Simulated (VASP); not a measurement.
A run of VASP 6.6.1 is set up as follows.

The input POSCAR:

```
ZrO2
1.0
    0.0000000000      2.5447179886      2.5447179886
    2.5447179886      0.0000000000      2.5447179886
    2.5447179886      2.5447179886      0.0000000000
Zr O
1 2
Direct
   -0.0589456280      0.0589456280     -0.0589456280
    0.2500000000      0.2500000000      0.2500000000
    0.7500000000      0.7500000000      0.7500000000
```

The input INCAR.step1:

```
PREC = Accurate ; ENCUT = 660
ISMEAR = 0 ; SIGMA = 0.05
LREAL = False ; LASPH = True
NELM = 120 ; NBANDS = 19
GGA = PE ; ALGO = Normal
EDIFF = 1E-5 ; LWAVE = True
LCHARG = False ; GGA_COMPAT = False
```

Contents of INCAR.step2:

```
PREC = Accurate ; ENCUT = 660
EDIFF = 1E-6 ; ISMEAR = 0
SIGMA = 0.05 ; LREAL = False
LASPH = True ; NELM = 120
ALGO = Normal ; ISIF = 2
LWAVE = False ; LCHARG = True
METAGGA = R2SCAN ; LMIXTAU = True
LELF = True ; LVHAR = True
NBANDS = 19 ; ISTART = 1
GGA_COMPAT = False
```

KPOINTS

```
Automatic mesh
0
Gamma
  8 8 8
```

Potentials or basis: VASP PAW PBE potentials, release 64 (Zr_sv, O).

Run with:

```sh
$ cat potpaw_PBE.64/Zr_sv/POTCAR potpaw_PBE.64/O/POTCAR > POTCAR
$ cp INCAR.step1 INCAR
$ mpirun -np 1 vasp_std > vasp.out
$ cp INCAR.step2 INCAR
$ mpirun -np 1 vasp_std > vasp.out
```

Question: What does it give for the pressure?

Answer: 9.8 GPa.

Question: Estimate the largest force.

Answer: 2.452 eV/Å.

Stress tensor (GPa, compression positive):
```
10.54  0.00  0.00
 0.00  8.39  0.00
 0.00  0.00 10.54
```

Caveat: the cell differs from its parent crystal (atom 1 (Zr) moved by (-0.300, +0.000) A along y and z); the cell stands under pressure; the PAW data sets were made with another functional, which shifts forces and pressure a little.

Timing: the r2SCAN single point behind this (3 atoms in its input) needed 3.1 min of wall time on one MPI rank of Intel Xeon Platinum 8375C (Ice Lake). The host was shared with other jobs.
